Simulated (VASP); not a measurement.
# Cr (P6_3/mmc) in VASP: further runs, part 2 of 2

VASP 6.6.1. Earlier steps stand in the parts before.

### Step 4. Relaxation of cell and atoms, PBE

This run uses another cell than the first one, of 14.10 Å³/atom, 1.017 times its volume.

The input, INCAR:

```
ALGO = Fast
EDIFF = 1E-6
EDIFFG = -0.04
ENCUT = 600
GGA = PE
IBRION = 2
ISIF = 3
ISMEAR = 0
LASPH = T
LCHARG = F
LREAL = F
LWAVE = F
NELM = 100
NSW = 90
PREC = Accurate
SIGMA = 0.1
```

The input, KPOINTS:

```
k-points
0
Gamma
  6 6 2
```

The input, POSCAR:

```
Cr
1.0
    2.8812770771      0.0000000000      0.0000000000
   -1.4406385386      2.4952591441      0.0000000000
    0.0000000000      0.0000000000      7.8473806572
Cr
4
Direct
    0.0000000000      0.0000000000      0.2500000000
    0.0000000000      0.0000000000      0.7500000000
    0.3333333333      0.6666666667      0.7500000000
    0.6666666667      0.3333333333      0.2500000000
```

Potentials or basis: VASP PAW PBE potentials, release 64 (Cr_pv).

Started as:

```bash
$ cat potpaw_PBE.64/Cr_pv/POTCAR > POTCAR
$ mpirun -np 1 vasp_std > vasp.out
```

OUTCAR:

```text
EDIFF = 1E-6
   EDIFFG = -0.04
   ENCUT = 600
   GGA = PE
   IBRION = 2
   ISIF = 3
   ISMEAR = 0
   LASPH = T
   LREAL = F
   NELM = 100
   NSW = 90
   PREC = Accurate

 ion  position               nearest neighbor table
   1  0.000  0.000  0.250-   4 1.66   4 1.66   4 1.66
   2  0.000  0.000  0.750-   3 1.66   3 1.66   3 1.66
   3  0.333  0.667  0.750-   2 1.66   2 1.66   2 1.66
   4  0.667  0.333  0.250-   1 1.66   1 1.66   1 1.66

  LATTYP: Found a hexagonal cell.
 ALAT       =     2.8812770771
 C/A-ratio  =     2.7235772358

  Lattice vectors:

 A1 = (   2.8812770771,   0.0000000000,   0.0000000000)
 A2 = (  -1.4406385386,   2.4952591441,   0.0000000000)
 A3 = (   0.0000000000,   0.0000000000,   7.8473806572)

Analysis of symmetry for initial positions (statically):
=====================================================================
 Subroutine PRICEL returns:
 Original cell was already a primitive cell.

 Routine SETGRP: Setting up the symmetry group for a
 hexagonal supercell.

 Subroutine GETGRP returns: Found 24 space group operations
[... 170 lines left out ...]
  -------------------------------------------------------------------------------------
  Total       77.8139378     77.8139378     -6.3307944     -0.0000000      0.0000000     -0.0000000
  in kB     2209.7471202   2209.7471202   -179.7808353     -0.0000000      0.0000000     -0.0000000
  external PRESSURE =    1413.2378017 kB  Pullay stress =       0.0000000 kB
[... 467 lines left out ...]
     27       0.4320      0.00000
     28       0.4431      0.00000

------------------------ aborting loop EDIFF was not reached (unconverged)  ----------------------------

  FORCE on cell =-STRESS in cart. coord.  units (eV):
  Direction    XX          YY          ZZ          XY          YZ          ZX
  --------------------------------------------------------------------------------------
  -------------------------------------------------------------------------------------
  Total     -111.0195490   -111.0195490      1.6336304      0.0000000      0.0000000     -0.0000000
  in kB     -908.3490819   -908.3490819     13.3661745      0.0000000      0.0000000     -0.0000000
  external PRESSURE =    -601.1106631 kB  Pullay stress =       0.0000000 kB
[... 1383 lines left out ...]
     27      13.9186      0.00000
     28      13.9186      0.00000

[... ionic steps 4 to 17 ...]

--------------------------------------- Ionic step       18  -------------------------------------------

 number of electron      47.9999922 magnetization

------------------------ aborting loop because EDIFF is reached ----------------------------------------
[... 71 lines left out ...]
--------------------------------------- Ionic step       20  -------------------------------------------

 number of electron      47.9999940 magnetization

 Free energy of the ion-electron system (eV)
  ---------------------------------------------------
  ext. energy  EPLUGINS =         0.00000000
  ---------------------------------------------------
  free energy    TOTEN  =       -33.72308277 eV

  energy without entropy =      -33.70898276  energy(sigma->0) =      -33.71603277

 E-fermi :   8.3780     XC(G=0): -12.4184

 val. band max:        8.3719942343   @ k =   0.1667   0.1667   0.0000
 cond. band min:       8.3980865388   @ k =   0.3333   0.0000   0.0000
 fundamental gap:      0.0260923045
 Fermi energy:         8.3780463356
[... 463 lines left out ...]
  FREE ENERGIE OF THE ION-ELECTRON SYSTEM (eV)
  ---------------------------------------------------
  free  energy   TOTEN  =       -33.7230827684 eV

  energy  without entropy=      -33.7089827637  energy(sigma->0) =      -33.71603277

 reached required accuracy - stopping structural energy minimisation
```

It took 20 min on 1 thread of Intel Xeon Platinum 8259CL at 2.50GHz (Skylake/Cascade Lake), shared host; peak memory 0.2 GiB.

What came out:

```yaml
Free_energy: -33.7231 eV
Relaxed_volume: 13.84 Å³/atom
Relaxed_cell: a = 3.797 Å, b = 3.797 Å, c = 4.433 Å, α = 90.00°, β = 90.00°, γ = 120.00°
Space_group_after_relaxing_to_0.05_Å: P6_3/mmc (No. 194)
Energy_gained_by_relaxing: 4960.4 meV/atom
Ionic_steps: 20
Pressure_after_relaxing: 0.0 GPa
Band_gap_on_the_k_mesh: zero (band 24 reaches 8.42 eV, above the bottom of band 25 at 8.23 eV)
```

Step by step:
| step | energy change (eV) | largest force (eV/Å) | pressure (GPa) | volume (Å³) |
| --- | --- | --- | --- | --- |
| 1 | 0.0000 | 0.0000 | 141.32 | 56.42 |
| 2 | 16.3987 | 0.0000 | -60.11 | 195.82 |
| 3 | -11.0626 | 0.0000 | -18.91 | 113.54 |
| 4 | -12.8456 | 0.0000 | -17.48 | 103.70 |
| 5 | -13.5704 | 0.0000 | 5.99 | 78.47 |
| 6 | -13.9400 | 0.0000 | -10.34 | 89.72 |
| 7 | -13.9962 | 0.0000 | -7.62 | 86.96 |
| 8 | -13.9976 | 0.0000 | -6.93 | 86.29 |
| 9 | -15.2913 | 0.0000 | -9.47 | 77.45 |
| 10 | -17.5922 | 0.0000 | -9.48 | 65.47 |
| 11 | -14.8840 | 0.0000 | 105.06 | 40.95 |
| 12 | -14.6724 | 0.0000 | 8.31 | 60.18 |
| 13 | -18.6178 | 0.0000 | 22.58 | 50.62 |
| 14 | -19.5248 | 0.0000 | 12.01 | 52.43 |
| 15 | -19.5383 | 0.0000 | 15.61 | 51.59 |
| 16 | -19.4688 | 0.0000 | 9.05 | 52.96 |
| 17 | -19.7370 | 0.0000 | 11.30 | 52.24 |
| 18 | -19.7423 | 0.0000 | 10.44 | 52.39 |
| 19 | -19.8370 | 0.0000 | -1.91 | 56.03 |
| 20 | -19.8415 | 0.0000 | 0.02 | 55.35 |

Final structure:
```yaml
crystal:
  lattice:
    - [3.79695, 0.00000, 0.00000]
    - [-1.89847, 3.28825, 0.00000]
    - [0.00000, 0.00000, 4.43296]
  atoms:
    - { symbol: Cr, position: [0.00000, 0.00000, 0.25000] }
    - { symbol: Cr, position: [0.00000, 0.00000, 0.75000] }
    - { symbol: Cr, position: [0.33333, 0.66667, 0.75000] }
    - { symbol: Cr, position: [0.66667, 0.33333, 0.25000] }
```

Caveat: the k points lie up to 0.71 Å⁻¹ apart in the final cell; the run has no spin polarisation.

### Step 5. Relaxation of cell and atoms, PBE

The input, INCAR:

```
ALGO     = Normal         # electronic algorithm
EDIFF    = 1E-6           # SCF threshold, eV
EDIFFG   = -0.04          # ionic threshold
ENCUT    = 600            # plane-wave cutoff, eV
GGA      = PE             # functional
IBRION   = 2              # ionic algorithm
ISIF     = 3              # what is computed and relaxed
ISMEAR   = 0              # smearing method
LASPH    = T              # aspherical terms in the spheres
LCHARG   = F              # write CHGCAR
LREAL    = F              # projectors in reciprocal space
LWAVE    = F              # write WAVECAR
NELM     = 100            # most SCF steps
NSW      = 90             # ionic steps
PREC     = Accurate       # precision mode
SIGMA    = 0.1            # smearing width, eV
```

The input, KPOINTS:

```
k-points
0
Gamma
  6 6 4
```

The input, POSCAR:

```
Cr
1.0
    3.8034697405      0.0000000000      0.0000000000
   -1.9017348703      3.2939014178      0.0000000000
    0.0000000000      0.0000000000      4.4275574967
Cr
4
Direct
    0.0000000000      0.0000000000      0.2500000000
    0.0000000000      0.0000000000      0.7500000000
    0.3333333333      0.6666666667      0.7500000000
    0.6666666667      0.3333333333      0.2500000000
```

Started as:

```bash
$ cat potpaw_PBE.64/Cr_pv/POTCAR > POTCAR
$ mpirun -np 1 vasp_std > vasp.out
```

Run time: 85 s. Hardware: 1 thread of Intel Xeon Platinum 8259CL at 2.50GHz (Skylake/Cascade Lake), shared host; peak memory 0.19 GiB.

It converged, with:

| Item | Value |
| --- | --- |
| Free energy | -33.8770 eV |
| Relaxed volume | 13.83 Å³/atom |
| Relaxed cell | a = 3.817 Å, b = 3.817 Å, c = 4.385 Å, α = 90.00°, β = 90.00°, γ = 120.00° |
| Space group after relaxing (to 0.05 Å) | P6_3/mmc (No. 194) |
| Energy gained by relaxing | 1.2 meV/atom |
| Ionic steps | 2 |
| Pressure after relaxing | 0.1 GPa |
| Band gap on the k mesh | zero (band 24 reaches 8.39 eV, above the bottom of band 25 at 7.90 eV) |

Stress tensor (GPa, compression positive):
```
0.15 0.00 0.00
0.00 0.15 0.00
0.00 0.00 0.07
```

Step by step:
```csv
step,energy change (eV),largest force (eV/Å),pressure (GPa),volume (Å³)
1,0.0000,0.0000,-0.21,55.47
2,-0.0050,0.0000,0.12,55.32
```

Final structure:
```cif
data_structure
_symmetry_space_group_name_H-M 'P 1'
_symmetry_Int_Tables_number 1
_cell_length_a 3.8170
_cell_length_b 3.8170
_cell_length_c 4.3847
_cell_angle_alpha 90.000
_cell_angle_beta 90.000
_cell_angle_gamma 120.000
_cell_volume 55.32
loop_
_atom_site_label
_atom_site_type_symbol
_atom_site_fract_x
_atom_site_fract_y
_atom_site_fract_z
_atom_site_occupancy
Cr1 Cr 0.00000 0.00000 0.25000 1
Cr2 Cr 0.00000 0.00000 0.75000 1
Cr3 Cr 0.33333 0.66667 0.75000 1
Cr4 Cr 0.66667 0.33333 0.25000 1
```

Levels at points of the mesh, in eV from the Fermi level:
```csv
k point,band 20,band 21,band 22,band 23,band 24,band 25,band 26,band 27,band 28
"(0.00, 0.00, 0.00)",-0.62,-0.62,-0.58,-0.58,0.13,0.13,0.64,0.64,0.84
"(0.50, 0.00, 0.00)",-1.39,-1.15,-1.09,-0.59,-0.36,0.69,1.18,1.37,2.41
"(0.00, 0.00, 0.50)",-1.12,-0.29,-0.29,-0.29,-0.29,0.54,0.54,0.54,0.54
"(0.50, 0.00, 0.50)",-1.41,-1.28,-1.28,-0.73,-0.73,0.45,0.45,1.95,1.95
```

Caveat: the run has no spin polarisation.

### Step 6. Single point, PBE

The input, INCAR:

```
PREC = Accurate ; ENCUT = 520
EDIFF = 1E-6 ; ISMEAR = 0
SIGMA = 0.1 ; LREAL = F
LASPH = T ; NELM = 100
ALGO = Fast ; ISIF = 2
LWAVE = F ; LCHARG = F
GGA = PE ; NBANDS = 32
```

The input, KPOINTS:

```
regular mesh
0
Gamma
  12 12 10
```

The input, POSCAR:

```
Cr
1.0
    3.8279718897      0.0000000000      0.0000000000
   -1.9139859448      3.3151209014      0.0000000000
    0.0000000000      0.0000000000      4.3628979968
Cr
4
Direct
    0.0000000000      0.0000000000      0.2500000000
    0.0000000000      0.0000000000      0.7500000000
    0.3333333333      0.6666666667      0.7500000000
    0.6666666667      0.3333333333      0.2500000000
```

Potentials or basis: VASP PAW PBE potentials, release 64 (Cr_pv).

Started as:

```bash
$ cat potpaw_PBE.64/Cr_pv/POTCAR > POTCAR
$ mpirun -np 1 vasp_std > vasp.out
```

Wall time 4.1 min (1 thread of Intel Xeon Platinum 8259CL at 2.50GHz (Skylake/Cascade Lake), shared host); peak memory 0.26 GiB.

Results (log left out):

```yaml
Free_energy: -33.8696 eV
Pressure: 0.3 GPa
Band_gap_on_the_k_mesh: zero (band 24 reaches 8.41 eV, above the bottom of band 25 at 7.92 eV)
```

Stress tensor (GPa, compression positive):
```
0.37 0.00 0.00
0.00 0.37 0.00
0.00 0.00 0.04
```

Levels at points of the mesh, in eV from the Fermi level:
```
           k point  band 20  band 21  band 22  band 23  band 24  band 25  band 26  band 27  band 28  band 29
(0.00, 0.00, 0.00)    -0.61    -0.61    -0.57    -0.57     0.15     0.15     0.68     0.68     0.72     0.92
(0.50, 0.00, 0.00)    -1.37    -1.11    -1.07    -0.60    -0.33     0.73     1.18     1.34     2.43     2.48
(0.00, 0.00, 0.50)    -1.07    -0.28    -0.28    -0.28    -0.28     0.58     0.58     0.58     0.58     1.34
(0.50, 0.00, 0.50)    -1.38    -1.28    -1.28    -0.70    -0.70     0.46     0.46     1.94     1.94     1.96
```

Caveat: the run has no spin polarisation. Spin polarisation is off, so any magnetic state and its effect on volume and gap are missing.

### Step 7. Summary

```csv
task,cell,k mesh,cutoff (eV),gap on the mesh (eV),pressure (GPa),relaxed volume (Å³/atom)
single point,"a = 3.803, b = 3.803, c = 4.428 Å, angles 90.0, 90.0, 120.0°, 4 atoms",6 × 6 × 2,520,none,0.2,-
single point,"a = 3.817, b = 3.817, c = 4.385 Å, angles 90.0, 90.0, 120.0°, 4 atoms",6 × 6 × 4,520,none,0.1,-
relaxation of cell and atoms,"relaxed from a = 2.881, b = 2.881, c = 7.847 Å, angles 90.0, 90.0, 120.0°, 4 atoms",6 × 6 × 2,600,none,0.0,13.84
relaxation of cell and atoms,"relaxed from a = 3.803, b = 3.803, c = 4.428 Å, angles 90.0, 90.0, 120.0°, 4 atoms",6 × 6 × 4,600,none,0.1,13.83
single point,"a = 3.828, b = 3.828, c = 4.363 Å, angles 90.0, 90.0, 120.0°, 4 atoms",12 × 12 × 10,520,none,0.3,-
```

Alike in all rows: level PBE; potentials or basis VASP PAW PBE potentials, release 64 (Cr_pv); no spin polarisation; smearing gaussian 0.1 eV.

Caveats: some runs use coarse meshes; the run has no spin polarisation.

Absolute energies hang on the potentials; compare differences alone.
